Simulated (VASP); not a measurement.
# ZnSe (Imm2) in VASP: notebook

ZnSe is run at these levels: PBEsol; tasks: relaxation of the atoms.

Program: VASP 6.6.1. These are calculated values, not measurements. Logs are shortened: lines on timing, memory, paths and dates and some standing lists are left out, and cuts for length are marked.

## (1) The cell of the first run

Symmetry: Imm2, No. 44, orthorhombic system. Conventional cell: a = 3.956 Å, b = 4.023 Å, c = 5.690 Å, α = 90.00°, β = 90.00°, γ = 90.00°. Zn (site symmetry mm2) has 4 Se at 2.45 Å within 3.2 Å. Se (site symmetry mm2) has 4 Zn at 2.45 Å within 3.2 Å.

## (2) Relaxation of the atoms, PBEsol (strained cell)

INCAR

```
SYSTEM = ZnSe
PREC = Accurate ; ENCUT = 450
EDIFF = 1E-7 ; ISMEAR = 0
SIGMA = 0.02 ; LREAL = .False.
LASPH = .True. ; NELM = 120
ALGO = Normal ; ISIF = 2
LWAVE = .False. ; LCHARG = .False.
GGA = PS ; IBRION = 2
NSW = 60 ; EDIFFG = -0.002
GGA_COMPAT = .False. ; NELMIN = 4
```

KPOINTS

```
Automatic mesh
0
Gamma
  8 8 8
  0 0 0
```

POSCAR

```
ZnSe
1.0
   -0.0238261769      2.8210430104      2.8448691873
    2.8210430104     -0.0238261769      2.8448691873
    2.7972168334      2.7972168334      0.0000000000
Zn Se
1 1
Direct
   -0.0013413203     -0.0013413203      0.0013413203
    0.2513413203      0.2513413203      0.2486586797
```

Potentials or basis: VASP PAW PBE potentials, release 64 (Zn, Se).

Run with:

```
$ cat potpaw_PBE.64/Zn/POTCAR potpaw_PBE.64/Se/POTCAR > POTCAR
$ mpirun -np 1 vasp_std > vasp.out
```

OUTCAR:

```text
SYSTEM = ZnSe
   PREC = Accurate
   ENCUT = 450
   EDIFF = 1E-7
   ISMEAR = 0
   LREAL = .False.
   LASPH = .True.
   NELM = 120
   ISIF = 2
   GGA = PS
   IBRION = 2
   NSW = 60
   EDIFFG = -0.002
   NELMIN = 4

 ion  position               nearest neighbor table
   1  0.999  0.999  0.001-   2 2.45   2 2.45   2 2.45   2 2.45
   2  0.251  0.251  0.249-   1 2.45   1 2.45   1 2.45   1 2.45

  LATTYP: Found a body centered orthorhombic cell.
 ALAT       =     3.9558619827
 B/A-ratio  =     1.0170356310
 C/A-ratio  =     1.4383055828

  Lattice vectors:

 A1 = (   0.0238261769,  -2.8210430104,  -2.8448691873)
 A2 = (  -0.0238261770,   2.8210430103,  -2.8448691873)
 A3 = (   2.8210430104,  -0.0238261769,   2.8448691873)

Analysis of symmetry for initial positions (statically):
=====================================================================
 Subroutine PRICEL returns:
 Original cell was already a primitive cell.

 Routine SETGRP: Setting up the symmetry group for a
 body centered orthorhombic supercell.

 Subroutine GETGRP returns: Found  4 space group operations
 (whereof  4 operations were pure point group operations)
 out of a pool of  8 trial point group operations.

The static configuration has the point symmetry C_2v.

Analysis of symmetry for dynamics (positions and initial velocities):
=====================================================================
 Subroutine PRICEL returns:
 Original cell was already a primitive cell.

 Routine SETGRP: Setting up the symmetry group for a
 body centered orthorhombic supercell.

 Subroutine GETGRP returns: Found  4 space group operations
 (whereof  4 operations were pure point group operations)
 out of a pool of  8 trial point group operations.

The dynamic configuration has the point symmetry C_2v.

 Subroutine INISYM returns: Found  4 space group operations
 (whereof  4 operations are pure point group operations),
 and found     1 'primitive' translations

----------------------------------------------------------------------------------------

                                     Primitive cell

  volume of cell :      45.2773

  direct lattice vectors                    reciprocal lattice vectors
    -0.023826177  2.821043010  2.844869187    -0.175755006  0.175755006  0.175755006
     2.821043010 -0.023826177  2.844869187     0.175755006 -0.175755006  0.175755006
[... 106 lines left out ...]
  volume/ion in A,a.u.               =      22.64       152.77
  Fermi-wavevector in a.u.,A,eV,Ry     =   1.203757  2.274771 19.715256  1.449030
  Thomas-Fermi vector in A             =   2.339501
   LORBIT       =      0    0 simple, 1 ext, 2 COOP (PROOUT), +10 PAW based schemes
   GGA     = PS    functional components
   LHFCALC =     F    Hartree Fock is set to
   AEXX    =    0.0000 exact exchange contribution
   IVDW    =     0    specifies the selected vdW correction
   LEPSILON=     F    determine dielectric tensor
   LRPA    =     F    only Hartree local field effects (RPA)
 conjugate gradient relaxation of ions
 non-spin polarized calculation
 Gauss-broadening in eV      SIGMA  =   0.02
  energy-cutoff  :      450.00
  volume of cell :       45.28
 maximum number of plane-waves:       996
   NGX = 13   NGY = 13   NGZ = 13

--------------------------------------- Ionic step        1  -------------------------------------------

 number of electron      18.0000010 magnetization

 Free energy of the ion-electron system (eV)
  ---------------------------------------------------
  ext. energy  EPLUGINS =         0.00000000
  ---------------------------------------------------
  free energy    TOTEN  =        -6.76998453 eV

  energy without entropy =       -6.76998453  energy(sigma->0) =       -6.76998453

------------------------ aborting loop because EDIFF is reached ----------------------------------------

  FORCE on cell =-STRESS in cart. coord.  units (eV):
  Direction    XX          YY          ZZ          XY          YZ          ZX
  --------------------------------------------------------------------------------------
  -------------------------------------------------------------------------------------
  Total       -0.1572496     -0.1572496     -0.2454898      0.1953193     -0.0000000     -0.0000000
  in kB       -5.5644138     -5.5644138     -8.6868697      6.9115426     -0.0000000     -0.0000000
  external PRESSURE =      -6.6052324 kB  Pullay stress =       0.0000000 kB
[... 59 lines left out ...]
--------------------------------------- Ionic step        3  -------------------------------------------

 number of electron      18.0000010 magnetization

 Free energy of the ion-electron system (eV)
  ---------------------------------------------------
  ext. energy  EPLUGINS =         0.00000000
  ---------------------------------------------------
  free energy    TOTEN  =        -6.76998790 eV

  energy without entropy =       -6.76998790  energy(sigma->0) =       -6.76998790

 E-fermi :   1.7455     XC(G=0):  -9.5500

 val. band max:        1.5943964264   @ k =   0.0000   0.0000   0.0000
 cond. band min:       2.7206390378   @ k =   0.0000   0.0000   0.0000
 fundamental gap:      1.1262426114
 Fermi energy:         1.7455498401

 k-point     1 :       0.0000    0.0000    0.0000
  band No.  band energies     occupation
      1     -11.7863      2.00000
      2      -5.0449      2.00000
      3      -5.0448      2.00000
      4      -5.0365      2.00000
      5      -4.6671      2.00000
      6      -4.6652      2.00000
      7       1.4939      2.00000
      8       1.5092      2.00000
      9       1.5944      2.00000
     10       2.7206      0.00000
     11       7.1612      0.00000
     12       7.2701      0.00000
     13       7.3673      0.00000
[... 354 lines left out ...]
  band No.  band energies     occupation
      1     -11.4398      2.00000
      2      -5.0362      2.00000
      3      -4.9762      2.00000
      4      -4.9710      2.00000
      5      -4.6828      2.00000
      6      -4.6529      2.00000
      7      -1.1400      2.00000
      8       0.6922      2.00000
      9       0.7869      2.00000
     10       4.9373      0.00000
     11       6.4534      0.00000
     12       8.3730      0.00000
     13       8.5319      0.00000

 [... further k-points ...]

------------------------ aborting loop because EDIFF is reached ----------------------------------------

  FORCE on cell =-STRESS in cart. coord.  units (eV):
  Direction    XX          YY          ZZ          XY          YZ          ZX
  --------------------------------------------------------------------------------------
  -------------------------------------------------------------------------------------
  Total       -0.1565925     -0.1565925     -0.2449013      0.1893157     -0.0000000     -0.0000000
  in kB       -5.5411631     -5.5411631     -8.6660434      6.6990990     -0.0000000     -0.0000000
  external PRESSURE =      -6.5827898 kB  Pullay stress =       0.0000000 kB
[... 17 lines left out ...]
  FREE ENERGIE OF THE ION-ELECTRON SYSTEM (eV)
  ---------------------------------------------------
  free  energy   TOTEN  =        -6.7699879044 eV

  energy  without entropy=       -6.7699879044  energy(sigma->0) =       -6.76998790

 reached required accuracy - stopping structural energy minimisation
```

Run time: 40 s. Hardware: 1 thread of Oxide Virtual Turin-like, shared host; peak memory 0.16 GiB.

Results:

| Property | Result |
| --- | --- |
| Free energy | -6.7700 eV |
| Energy gained by relaxing | 0.0 meV/atom |
| Ionic steps | 3 |
| Pressure after relaxing | -0.7 GPa |
| Band gap on the k mesh | 1.13 eV |

Final structure:
```cif
data_structure
_symmetry_space_group_name_H-M 'P 1'
_symmetry_Int_Tables_number 1
_cell_length_a 4.0065
_cell_length_b 4.0065
_cell_length_c 3.9559
_cell_angle_alpha 60.417
_cell_angle_beta 60.417
_cell_angle_gamma 60.277
_cell_volume 45.28
loop_
_atom_site_label
_atom_site_type_symbol
_atom_site_fract_x
_atom_site_fract_y
_atom_site_fract_z
_atom_site_occupancy
Zn1 Zn 0.99856 0.99856 0.00144 1
Se1 Se 0.25144 0.25144 0.24856 1
```

Caveat: the cell differs from its parent crystal (strained cell); the PAW data sets were made with another functional, which shifts forces and pressure a little.

## (3) Relaxation of the atoms, PBEsol (strained cell)

INCAR

```
  PREC = Accurate
  ENCUT = 450
  EDIFF = 1E-7
  ISMEAR = 0
  SIGMA = 0.02
  LREAL = F
  LASPH = T
  NELM = 120
  ALGO = Normal
  ISIF = 2
  LWAVE = F
  LCHARG = F
  GGA = PS
  IBRION = 2
  NSW = 60
  EDIFFG = -0.002
  GGA_COMPAT = F
  NELMIN = 4
```

KPOINTS

```
Automatic mesh
0
Gamma
  8 8 8
```

POSCAR

```
ZnSe
1.0
   -0.0243380745      2.8205311128      2.8448691873
    2.8205311128     -0.0243380745      2.8448691873
    2.7961930383      2.7961930383      0.0000000000
Zn Se
1 1
Direct
   -0.0014266097     -0.0014266097      0.0014266097
    0.2514266097      0.2514266097      0.2485733903
```

Potentials or basis: VASP PAW PBE potentials, release 64 (Zn, Se).

Run with:

```
$ cat potpaw_PBE.64/Zn/POTCAR potpaw_PBE.64/Se/POTCAR > POTCAR
$ mpirun -np 1 vasp_std > vasp.out
```

OUTCAR:

```text
PREC = Accurate
   ENCUT = 450
   EDIFF = 1E-7
   ISMEAR = 0
   LREAL = F
   LASPH = T
   NELM = 120
   ISIF = 2
   GGA = PS
   IBRION = 2
   NSW = 60
   EDIFFG = -0.002
   NELMIN = 4

 ion  position               nearest neighbor table
   1  0.999  0.999  0.001-   2 2.45   2 2.45   2 2.45   2 2.45
   2  0.251  0.251  0.249-   1 2.45   1 2.45   1 2.45   1 2.45

  LATTYP: Found a body centered orthorhombic cell.
 ALAT       =     3.9544141178
 B/A-ratio  =     1.0174080074
 C/A-ratio  =     1.4388322025

  Lattice vectors:

 A1 = (   0.0243380745,  -2.8205311128,  -2.8448691873)
 A2 = (  -0.0243380745,   2.8205311128,  -2.8448691873)
 A3 = (   2.8205311128,  -0.0243380745,   2.8448691873)

Analysis of symmetry for initial positions (statically):
=====================================================================
 Subroutine PRICEL returns:
 Original cell was already a primitive cell.

 Routine SETGRP: Setting up the symmetry group for a
 body centered orthorhombic supercell.

 Subroutine GETGRP returns: Found  4 space group operations
 (whereof  4 operations were pure point group operations)
 out of a pool of  8 trial point group operations.

The static configuration has the point symmetry C_2v.

Analysis of symmetry for dynamics (positions and initial velocities):
=====================================================================
 Subroutine PRICEL returns:
 Original cell was already a primitive cell.

 Routine SETGRP: Setting up the symmetry group for a
 body centered orthorhombic supercell.

 Subroutine GETGRP returns: Found  4 space group operations
 (whereof  4 operations were pure point group operations)
 out of a pool of  8 trial point group operations.

The dynamic configuration has the point symmetry C_2v.

 Subroutine INISYM returns: Found  4 space group operations
 (whereof  4 operations are pure point group operations),
[... 174 lines left out ...]
  ---------------------------------------------------
  free  energy   TOTEN  =        -6.7699586575 eV

  energy  without entropy=       -6.7699586575  energy(sigma->0) =       -6.76995866

--------------------------------------- Ionic step        2  -------------------------------------------

 number of electron      18.0000010 magnetization

 Free energy of the ion-electron system (eV)
  ---------------------------------------------------
  ext. energy  EPLUGINS =         0.00000000
  ---------------------------------------------------
  free energy    TOTEN  =        -6.76995924 eV

  energy without entropy =       -6.76995924  energy(sigma->0) =       -6.76995924

 E-fermi :   1.7469     XC(G=0):  -9.5517

 val. band max:        1.5987139363   @ k =   0.0000   0.0000   0.0000
 cond. band min:       2.7251104726   @ k =   0.0000   0.0000   0.0000
 fundamental gap:      1.1263965363
 Fermi energy:         1.7469146155

 k-point     1 :       0.0000    0.0000    0.0000
  band No.  band energies     occupation
      1     -11.7855      2.00000
      2      -5.0431      2.00000
      3      -5.0431      2.00000
      4      -5.0347      2.00000
      5      -4.6650      2.00000
      6      -4.6631      2.00000
      7       1.4965      2.00000
      8       1.5117      2.00000
      9       1.5987      2.00000
     10       2.7251      0.00000
     11       7.1618      0.00000
     12       7.2734      0.00000
     13       7.3729      0.00000
[... 354 lines left out ...]
  band No.  band energies     occupation
      1     -11.4388      2.00000
      2      -5.0344      2.00000
      3      -4.9744      2.00000
      4      -4.9692      2.00000
      5      -4.6806      2.00000
      6      -4.6508      2.00000
      7      -1.1377      2.00000
      8       0.6944      2.00000
      9       0.7902      2.00000
     10       4.9425      0.00000
     11       6.4570      0.00000
     12       8.3767      0.00000
     13       8.5357      0.00000

 [... further k-points ...]

------------------------ aborting loop because EDIFF is reached ----------------------------------------

  FORCE on cell =-STRESS in cart. coord.  units (eV):
  Direction    XX          YY          ZZ          XY          YZ          ZX
  --------------------------------------------------------------------------------------
  -------------------------------------------------------------------------------------
  Total       -0.1495468     -0.1495468     -0.2397082      0.1946410      0.0000000      0.0000000
  in kB       -5.2937822     -5.2937822     -8.4853868      6.8900621      0.0000000      0.0000000
  external PRESSURE =      -6.3576504 kB  Pullay stress =       0.0000000 kB

 VOLUME and BASIS-vectors are now :
 -----------------------------------------------------------------------------
  energy-cutoff  :      450.00
  volume of cell :       45.26
      direct lattice vectors                 reciprocal lattice vectors
    -0.024338075  2.820531113  2.844869187    -0.175755006  0.175755006  0.175755006
     2.820531113 -0.024338075  2.844869187     0.175755006 -0.175755006  0.175755006
     2.796193038  2.796193038  0.000000000     0.178814550  0.178814550 -0.175755006

 POSITION                                       TOTAL-FORCE (eV/Angst)
 -----------------------------------------------------------------------------------
      2.79619      2.79619      5.68148         0.000000      0.000000     -0.001309
      1.39810      1.39810      1.43069        -0.000000     -0.000000      0.001309
 -----------------------------------------------------------------------------------
    total drift:                               -0.000003     -0.000003      0.000505

  FREE ENERGIE OF THE ION-ELECTRON SYSTEM (eV)
  ---------------------------------------------------
  free  energy   TOTEN  =        -6.7699592388 eV

  energy  without entropy=       -6.7699592388  energy(sigma->0) =       -6.76995924

 reached required accuracy - stopping structural energy minimisation
```

OSZICAR:

```text
N       E                     dE             d eps       ncg     rms          rms(c)
DAV:   1     0.818118641148E+02    0.81812E+02   -0.83746E+03  2470   0.143E+03
DAV:   2    -0.179217551293E+01   -0.83604E+02   -0.80082E+02  2695   0.259E+02
DAV:   3    -0.702645506441E+01   -0.52343E+01   -0.52141E+01  3015   0.669E+01
DAV:   4    -0.707456113545E+01   -0.48106E-01   -0.48096E-01  2750   0.702E+00
DAV:   5    -0.707482540269E+01   -0.26427E-03   -0.26426E-03  2940   0.489E-01    0.471E+00
DAV:   6    -0.678920845358E+01    0.28562E+00   -0.81686E-01  3154   0.333E+01    0.367E+00
DAV:   7    -0.677238652846E+01    0.16822E-01   -0.21823E-01  2655   0.485E+00    0.159E+00
DAV:   8    -0.677015025314E+01    0.22363E-02   -0.38736E-03  2995   0.675E-01    0.462E-01
DAV:   9    -0.676991250481E+01    0.23775E-03   -0.77432E-04  2883   0.434E-01    0.666E-02
DAV:  10    -0.676995873139E+01   -0.46227E-04   -0.20211E-04  2914   0.201E-01    0.208E-02
DAV:  11    -0.676995849351E+01    0.23788E-06   -0.26748E-05  2887   0.815E-02    0.436E-03
DAV:  12    -0.676995866458E+01   -0.17107E-06   -0.73192E-06  2933   0.201E-02    0.222E-03
DAV:  13    -0.676995865748E+01    0.71002E-08   -0.61708E-07  2680   0.103E-02
   1 F= -.67699587E+01 E0= -.67699587E+01  d E =-.676996E+01
       N       E                     dE             d eps       ncg     rms          rms(c)
DAV:   1    -0.676995911580E+01   -0.45121E-06   -0.11444E-04  2625   0.898E-02    0.180E-03
DAV:   2    -0.676995923537E+01   -0.11957E-06   -0.12419E-06  2875   0.995E-03    0.752E-04
DAV:   3    -0.676995923571E+01   -0.34129E-09   -0.63434E-09  1395   0.879E-04    0.439E-04
DAV:   4    -0.676995923878E+01   -0.30666E-08   -0.35993E-09  1320   0.589E-04
   2 F= -.67699592E+01 E0= -.67699592E+01  d E =-.581297E-06
```

CONTCAR:

```text
ZnSe
   1.00000000000000
    -0.0243380745000000    2.8205311127999999    2.8448691873000000
     2.8205311127999999   -0.0243380745000000    2.8448691873000000
     2.7961930383000002    2.7961930383000002    0.0000000000000000
  Zn              Se
     1     1
Direct
     0.9985489400760968    0.9985489400760968    0.0014510599239032
     0.2514510599239032    0.2514510599239032    0.2485489400760968

  0.00000000E+00  0.00000000E+00  0.00000000E+00
  0.00000000E+00  0.00000000E+00  0.00000000E+00
```

Wall time 32 s (1 thread of Oxide Virtual Turin-like, shared host); peak memory 0.16 GiB.

What came out:

- Free energy: -6.7700 eV
- Energy gained by relaxing: 0.0 meV/atom
- Ionic steps: 2
- Pressure after relaxing: -0.6 GPa
- Band gap on the k mesh: 1.13 eV

Stress tensor (GPa, compression positive):
```
-0.53  0.69  0.00
 0.69 -0.53  0.00
 0.00  0.00 -0.85
```

Final structure:
```cif
data_structure
_symmetry_space_group_name_H-M 'P 1'
_symmetry_Int_Tables_number 1
_cell_length_a 4.0062
_cell_length_b 4.0062
_cell_length_c 3.9544
_cell_angle_alpha 60.426
_cell_angle_beta 60.426
_cell_angle_gamma 60.283
_cell_volume 45.26
loop_
_atom_site_label
_atom_site_type_symbol
_atom_site_fract_x
_atom_site_fract_y
_atom_site_fract_z
_atom_site_occupancy
Zn1 Zn 0.99855 0.99855 0.00145 1
Se1 Se 0.25145 0.25145 0.24855 1
```

Caveat: the cell differs from its parent crystal (strained cell); the PAW data sets were made with another functional, which shifts forces and pressure a little.
